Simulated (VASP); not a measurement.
# Ni (Pm-3m) in VASP: notebook

Ni is run at these levels: PBE; tasks: single point.

All numbers are computed with VASP 6.6.1; they aren't measurements. Logs are shortened: lines on timing, memory, paths and dates and some standing lists are left out, and cuts for length are marked.

**1. The cell of the first run**

The structure is cubic, space group Pm-3m (No. 221). The conventional cell has a = 2.229 Å, b = 2.229 Å, c = 2.229 Å, α = 90.00°, β = 90.00°, γ = 90.00°. Ni (site symmetry m-3m) has 6 Ni at 2.23 Å within 2.9 Å.

**2. Single point, PBE (volume scaled by 0.88)**

Input file INCAR:

```
PREC = Accurate
ENCUT = 520
EDIFF = 1E-6
ISMEAR = -1
SIGMA = 0.1
LREAL = F
LASPH = T
NELM = 80
ALGO = Normal
ISIF = 2
LWAVE = F
LCHARG = F
GGA = PE
NBANDS = 11
```

Input file KPOINTS:

```
regular mesh
0
Gamma
  15 15 15
```

Input file POSCAR:

```
Ni
1.0
    2.2294697021      0.0000000000      0.0000000000
    0.0000000000      2.2294697021      0.0000000000
    0.0000000000      0.0000000000      2.2294697021
Ni
1
Direct
    0.0000000000      0.0000000000      0.0000000000
```

Potentials or basis: VASP PAW PBE potentials, release 64 (Ni).

Command:

```console
cat potpaw_PBE.64/Ni/POTCAR > POTCAR
mpirun -np 1 vasp_std > vasp.out
```

OUTCAR:

```text
PREC = Accurate
   ENCUT = 520
   EDIFF = 1E-6
   ISMEAR = -1
   LREAL = F
   LASPH = T
   NELM = 80
   ISIF = 2
   GGA = PE

 ion  position               nearest neighbor table
   1  0.000  0.000  0.000-

  LATTYP: Found a simple cubic cell.
 ALAT       =     2.2294697021

  Lattice vectors:

 A1 = (   2.2294697021,   0.0000000000,   0.0000000000)
 A2 = (   0.0000000000,   2.2294697021,   0.0000000000)
 A3 = (   0.0000000000,   0.0000000000,   2.2294697021)

Analysis of symmetry for initial positions (statically):
=====================================================================
 Subroutine PRICEL returns:
 Original cell was already a primitive cell.

 Routine SETGRP: Setting up the symmetry group for a
 simple cubic supercell.

 Subroutine GETGRP returns: Found 48 space group operations
 (whereof 48 operations were pure point group operations)
 out of a pool of 48 trial point group operations.

The static configuration has the point symmetry O_h .

Analysis of symmetry for dynamics (positions and initial velocities):
=====================================================================
 Subroutine PRICEL returns:
 Original cell was already a primitive cell.

 Routine SETGRP: Setting up the symmetry group for a
 simple cubic supercell.

 Subroutine GETGRP returns: Found 48 space group operations
 (whereof 48 operations were pure point group operations)
 out of a pool of 48 trial point group operations.

The dynamic configuration has the point symmetry O_h .

 Subroutine INISYM returns: Found 48 space group operations
 (whereof 48 operations are pure point group operations),
 and found     1 'primitive' translations

----------------------------------------------------------------------------------------

                                     Primitive cell

  volume of cell :      11.0817

  direct lattice vectors                    reciprocal lattice vectors
     2.229469702  0.000000000  0.000000000     0.448537156  0.000000000  0.000000000
     0.000000000  2.229469702  0.000000000     0.000000000  0.448537156  0.000000000
     0.000000000  0.000000000  2.229469702     0.000000000  0.000000000  0.448537156

  length of vectors
     2.229469702  2.229469702  2.229469702     0.448537156  0.448537156  0.448537156

  position of ions in fractional coordinates (direct lattice)
     0.000000000  0.000000000  0.000000000

  ion indices of the primitive-cell ions
   primitive index   ion index
                 1           1

----------------------------------------------------------------------------------------

 KPOINTS: regular mesh

Automatic generation of k-mesh.
 Grid dimensions read from file:
 generate k-points for:   15   15   15

 Generating k-lattice:

  Cartesian coordinates                     Fractional coordinates (reciprocal lattice)
     0.029902477  0.000000000  0.000000000     0.066666667  0.000000000  0.000000000
     0.000000000  0.029902477  0.000000000     0.000000000  0.066666667  0.000000000
     0.000000000  0.000000000  0.029902477     0.000000000  0.000000000  0.066666667

  Length of vectors
     0.029902477  0.029902477  0.029902477

  Shift w.r.t. Gamma in fractional coordinates (k-lattice)
     0.000000000  0.000000000  0.000000000

 Subroutine IBZKPT returns following result:
 ===========================================

 Found    120 irreducible k-points:

 Following reciprocal coordinates:
            Coordinates               Weight
  0.000000  0.000000  0.000000      1.000000
  0.066667  0.000000  0.000000      6.000000
  0.133333  0.000000  0.000000      6.000000
  0.200000  0.000000  0.000000      6.000000
  0.266667  0.000000  0.000000      6.000000
  0.333333  0.000000  0.000000      6.000000
[... 16 lines left out ...]
  0.266667  0.200000  0.000000     24.000000
  0.333333  0.200000  0.000000     24.000000
 [... further k-points ...]
   k-points           NKPTS =    120   k-points in BZ     NKDIM =    120   number of bands    NBANDS=     11
   number of dos      NEDOS =    301   number of ions     NIONS =      1
   total plane-waves  NPLWV =   5832
   dimension x,y,z NGX =    18 NGY =   18 NGZ =   18
   dimension x,y,z NGXF=    36 NGYF=   36 NGZF=   36
   ions per type =               1
   NGX,Y,Z   is equivalent  to a cutoff of  13.42, 13.42, 13.42 a.u.
   NGXF,Y,Z  is equivalent  to a cutoff of  26.84, 26.84, 26.84 a.u.
 SYSTEM =  unknown system
   PREC   = accura    normal or accurate (medium, high low for compatibility)
   ISTART =      0    job   : 0-new  1-cont  2-samecut
   ICHARG =      2    charge: 1-file 2-atom 10-const
   ISPIN  =      1    spin polarized calculation?
   LNONCOLLINEAR =      F non collinear calculations
   LSORBIT =      F    spin-orbit coupling
   LASPH  =      T    aspherical Exc in radial PAW
   ENCUT  =  520.0 eV  38.22 Ry    6.18 a.u.   4.15  4.15  4.15*2*pi/ulx,y,z
   NELM   =     80;   NELMIN=  2; NELMDL= -5     # of ELM steps
   EDIFF  = 0.1E-05   stopping-criterion for ELM
   LREAL  =      F    real-space projection
   EDIFFG = 0.1E-04   stopping-criterion for IOM
   NSW    =      0    number of steps for IOM
   IBRION =     -1    ionic relax: 0-MD 1-quasi-New 2-CG
   NFREE  =      0    steps in history (QN), initial steepest desc. (CG)
   ISIF   =      2    stress and relaxation
   ISYM   =      2    0-nonsym 1-usesym 2-fastsym
   POTIM  = 0.5000    time-step for ionic-motion
   TEBEG  =    0.0;   TEEND  =   0.0 temperature during run
   PSTRESS=    0.0 pullay stress
   NELECT =      10.0000    total number of electrons
   NUPDOWN=      -1.0000    fix difference up-down
   EMIN   =  10.00;   EMAX   =-10.00  energy-range for DOS
   EFERMI =   0.00;   METHOD = LEGACY
   ISMEAR =    -1;   SIGMA  =   0.10  broadening in eV -4-tet -1-fermi 0-gaus
   EFERMI_NEDOS =   21; number of points for ismear=-14 and -15
   IALGO  =     38    algorithm
   IMIX   =      4    mixing-type and parameters
     AMIX     =   0.40;   BMIX     =  1.00
     AMIX_MAG =   1.60;   BMIX_MAG =  1.00
  volume/ion in A,a.u.               =      11.08        74.78
  Fermi-wavevector in a.u.,A,eV,Ry     =   1.582000  2.989547 34.051645  2.502725
  Thomas-Fermi vector in A             =   2.681990
   LORBIT       =      0    0 simple, 1 ext, 2 COOP (PROOUT), +10 PAW based schemes
   GGA     = PE    functional components
   LHFCALC =     F    Hartree Fock is set to
   AEXX    =    0.0000 exact exchange contribution
   IVDW    =     0    specifies the selected vdW correction
   LEPSILON=     F    determine dielectric tensor
   LRPA    =     F    only Hartree local field effects (RPA)
 non-spin polarized calculation
  energy-cutoff  :      520.00
  volume of cell :       11.08
 maximum number of plane-waves:       308
 NGX is ok and might be reduce to    18
   NGX =  9   NGY =  9   NGZ =  9

 number of electron      10.0000000 magnetization

 number of electron       9.9999993 magnetization

 Free energy of the ion-electron system (eV)
  ---------------------------------------------------
  ext. energy  EPLUGINS =         0.00000000
  ---------------------------------------------------
  free energy    TOTEN  =        -4.69620714 eV

  energy without entropy =       -4.62976533  energy(sigma->0) =       -4.66298624

 E-fermi :   9.1160     XC(G=0): -13.0421

 val. band max:        9.1134605141   @ k =   0.4000   0.1333   0.0667
 cond. band min:       9.1165914418   @ k =   0.2000   0.0667   0.0667
 fundamental gap:      0.0031309277
 Fermi energy:         9.1160484991

 k-point     1 :       0.0000    0.0000    0.0000
  band No.  band energies     occupation
      1       0.3493      2.00000
      2       5.1994      2.00000
      3       5.1994      2.00000
      4       9.1928      0.63388
      5       9.1928      0.63388
      6       9.1928      0.63388
      7      30.2123      0.00000
      8      30.2123      0.00000
      9      30.2123      0.00000
     10      34.3623      0.00000
     11      34.3623      0.00000

 k-point     2 :       0.0667    0.0000    0.0000
  band No.  band energies     occupation
      1       0.4939      2.00000
      2       5.2213      2.00000
      3       5.2701      2.00000
      4       9.1320      0.92016
      5       9.1321      0.92016
      6       9.1977      0.61307
      7      28.3758      0.00000
      8      30.4121      0.00000
      9      30.4121      0.00000
     10      34.3769      0.00000
     11      35.6586      0.00000

 k-point     3 :       0.1333    0.0000    0.0000
  band No.  band energies     occupation
      1       0.9188      2.00000
      2       5.2838      2.00000
      3       5.4756      2.00000
      4       8.9633      1.64331
      5       8.9633      1.64331
      6       9.2114      0.55641
      7      25.3899      0.00000
      8      30.9986      0.00000
      9      30.9986      0.00000
     10      34.4204      0.00000
     11      36.7383      0.00000

 k-point     4 :       0.2000    0.0000    0.0000
  band No.  band energies     occupation
      1       1.5953      2.00000
      2       5.3770      2.00000
      3       5.7974      2.00000
      4       8.7225      1.96168
      5       8.7225      1.96168
      6       9.2316      0.47890
      7      22.4083      0.00000
      8      31.9372      0.00000
      9      31.9372      0.00000
     10      34.4920      0.00000
     11      37.1721      0.00000
[... 239 lines left out ...]
 k-point    22 :       0.2000    0.2000    0.0000
  band No.  band energies     occupation
      1       2.7430      2.00000
      2       5.7253      2.00000
      3       6.2507      2.00000
      4       8.2979      1.99944
      5       8.7291      1.95913
      6       8.8363      1.88504
      7      22.7470      0.00000
      8      24.6612      0.00000
      9      33.6026      0.00000
     10      36.1504      0.00000
     11      40.3681      0.00000

 k-point    23 :       0.2667    0.2000    0.0000
  band No.  band energies     occupation
      1       3.4995      2.00000
      2       5.8427      2.00000
      3       6.6120      2.00000
      4       8.2092      1.99977
      5       8.5174      1.99499
      6       8.8287      1.89308
      7      20.5235      0.00000
      8      24.9879      0.00000
      9      34.8092      0.00000
     10      36.4468      0.00000
     11      37.8578      0.00000

 k-point    24 :       0.3333    0.2000    0.0000
  band No.  band energies     occupation
      1       4.2838      2.00000
      2       5.9215      2.00000
      3       6.8099      2.00000
      4       8.2876      1.99950
      5       8.5369      1.99391
      6       8.8570      1.86047
      7      18.0210      0.00000
      8      26.0446      0.00000
      9      35.2750      0.00000
     10      36.2738      0.00000
     11      36.9788      0.00000

 [... further k-points ...]
[... 5 lines left out ...]
  --------------------------------------------------------------------------------------
  -------------------------------------------------------------------------------------
  Total        1.7121010      1.7121010      1.7121010     -0.0000000     -0.0000000     -0.0000000
  in kB      247.5342146    247.5342146    247.5342146     -0.0000000     -0.0000000     -0.0000000
  external PRESSURE =     247.5342146 kB  Pullay stress =       0.0000000 kB

 VOLUME and BASIS-vectors are now :
 -----------------------------------------------------------------------------
  energy-cutoff  :      520.00
  volume of cell :       11.08
      direct lattice vectors                 reciprocal lattice vectors
     2.229469702  0.000000000  0.000000000     0.448537156  0.000000000  0.000000000
     0.000000000  2.229469702  0.000000000     0.000000000  0.448537156  0.000000000
     0.000000000  0.000000000  2.229469702     0.000000000  0.000000000  0.448537156

 POSITION                                       TOTAL-FORCE (eV/Angst)
 -----------------------------------------------------------------------------------
      0.00000      0.00000      0.00000         0.000000      0.000000      0.000000
 -----------------------------------------------------------------------------------
    total drift:                                0.000000      0.000000      0.000000

  FREE ENERGIE OF THE ION-ELECTRON SYSTEM (eV)
  ---------------------------------------------------
  free  energy   TOTEN  =        -4.6962071391 eV

  energy  without entropy=       -4.6297653320  energy(sigma->0) =       -4.66298624
```

Run time: 7.4 s. Hardware: 1 thread of Intel Xeon 6975P-C (Granite Rapids), shared host; peak memory 0.12 GiB.

Results:

```yaml
Free_energy: -4.6962 eV
Pressure: 24.8 GPa
Band_gap_on_the_k_mesh: zero (band 5 reaches 10.03 eV, above the bottom of band 6 at 8.63 eV)
```

Levels at points of the mesh, in eV from the Fermi level:
```tsv
k point	band 1	band 2	band 3	band 4	band 5	band 6	band 7	band 8	band 9	band 10
(0.00, 0.00, 0.00)	-8.77	-3.92	-3.92	0.08	0.08	0.08	21.10	21.10	21.10	25.25
```

Caveat: the run has no spin polarisation.

**3. Single point, PBE (volume scaled by 0.96)**

Input file INCAR:

```
PREC     = Accurate       # precision mode
ENCUT    = 520            # plane-wave cutoff, eV
EDIFF    = 1E-7           # SCF threshold, eV
ISMEAR   = -1             # smearing method
SIGMA    = 0.1            # smearing width, eV
LREAL    = False          # projectors in reciprocal space
LASPH    = True           # aspherical terms in the spheres
NELM     = 60             # most SCF steps
ALGO     = Normal         # electronic algorithm
ISIF     = 2              # what is computed and relaxed
LWAVE    = False          # write WAVECAR
LCHARG   = False          # write CHGCAR
GGA      = PE             # functional
NBANDS   = 11             # bands
```

KPOINTS is that of step 2.

Input file POSCAR:

```
Ni
1.0
    2.2950796477      0.0000000000      0.0000000000
    0.0000000000      2.2950796477      0.0000000000
    0.0000000000      0.0000000000      2.2950796477
Ni
1
Direct
    0.0000000000      0.0000000000      0.0000000000
```

Potentials or basis: VASP PAW PBE potentials, release 64 (Ni).

Command:

```console
cat potpaw_PBE.64/Ni/POTCAR > POTCAR
mpirun -np 1 vasp_std > vasp.out
```

OUTCAR:

```text
PREC = Accurate
   ENCUT = 520
   EDIFF = 1E-7
   ISMEAR = -1
   LREAL = False
   LASPH = True
   NELM = 60
   ISIF = 2
   GGA = PE

 ion  position               nearest neighbor table
   1  0.000  0.000  0.000-

  LATTYP: Found a simple cubic cell.
 ALAT       =     2.2950796477

  Lattice vectors:

 A1 = (   2.2950796477,   0.0000000000,   0.0000000000)
 A2 = (   0.0000000000,   2.2950796477,   0.0000000000)
 A3 = (   0.0000000000,   0.0000000000,   2.2950796477)

Analysis of symmetry for initial positions (statically):
=====================================================================
 Subroutine PRICEL returns:
 Original cell was already a primitive cell.

 Routine SETGRP: Setting up the symmetry group for a
 simple cubic supercell.

 Subroutine GETGRP returns: Found 48 space group operations
 (whereof 48 operations were pure point group operations)
 out of a pool of 48 trial point group operations.

The static configuration has the point symmetry O_h .

[... 155 lines left out ...]

  energy without entropy =       -4.71592032  energy(sigma->0) =       -4.75256862

 E-fermi :   7.9187     XC(G=0): -12.5424

 val. band max:        7.9175659686   @ k =   0.0667   0.0667   0.0000
 cond. band min:       7.9221442711   @ k =   0.0667   0.0000   0.0000
 fundamental gap:      0.0045783026
 Fermi energy:         7.9186584849

 k-point     1 :       0.0000    0.0000    0.0000
  band No.  band energies     occupation
      1      -0.2508      2.00000
      2       4.4495      2.00000
      3       4.4495      2.00000
      4       7.9750      0.72560
      5       7.9750      0.72560
      6       7.9750      0.72560
      7      27.9397      0.00000
      8      27.9397      0.00000
      9      27.9397      0.00000
     10      31.8513      0.00000
     11      31.8513      0.00000
[... 309 lines left out ...]
 k-point    24 :       0.3333    0.2000    0.0000
  band No.  band energies     occupation
      1       3.5024      2.00000
      2       5.0909      2.00000
      3       5.8724      2.00000
      4       7.1847      1.99870
      5       7.4024      1.98861
      6       7.6818      1.82873
      7      16.2640      0.00000
      8      23.9230      0.00000
      9      32.6923      0.00000
     10      33.5997      0.00000
     11      34.4968      0.00000

 [... further k-points ...]
[... 5 lines left out ...]
  --------------------------------------------------------------------------------------
  -------------------------------------------------------------------------------------
  Total        0.4764926      0.4764926      0.4764926     -0.0000000     -0.0000000     -0.0000000
  in kB       63.1500182     63.1500182     63.1500182     -0.0000000     -0.0000000     -0.0000000
  external PRESSURE =      63.1500182 kB  Pullay stress =       0.0000000 kB

 VOLUME and BASIS-vectors are now :
 -----------------------------------------------------------------------------
  energy-cutoff  :      520.00
  volume of cell :       12.09
      direct lattice vectors                 reciprocal lattice vectors
     2.295079648  0.000000000  0.000000000     0.435714726  0.000000000  0.000000000
     0.000000000  2.295079648  0.000000000     0.000000000  0.435714726  0.000000000
     0.000000000  0.000000000  2.295079648     0.000000000  0.000000000  0.435714726

 POSITION                                       TOTAL-FORCE (eV/Angst)
 -----------------------------------------------------------------------------------
      0.00000      0.00000      0.00000         0.000000      0.000000      0.000000
 -----------------------------------------------------------------------------------
    total drift:                                0.000000      0.000000      0.000000

  FREE ENERGIE OF THE ION-ELECTRON SYSTEM (eV)
  ---------------------------------------------------
  free  energy   TOTEN  =        -4.7892169272 eV

  energy  without entropy=       -4.7159203160  energy(sigma->0) =       -4.75256862
```

Run time: 9.9 s. Hardware: 1 thread of Intel Xeon 6975P-C (Granite Rapids), shared host; peak memory 0.13 GiB.

What came out:

```
Free energy            : -4.7892 eV
Pressure               : 6.3 GPa
Band gap on the k mesh : zero (band 5 reaches 8.71 eV, above the bottom of band 6 at 7.48 eV)
```

Caveat: the run has no spin polarisation. Spin polarisation is off, so any magnetic state and its effect on volume and gap are missing.

(Part 1 of 2 ends here.)
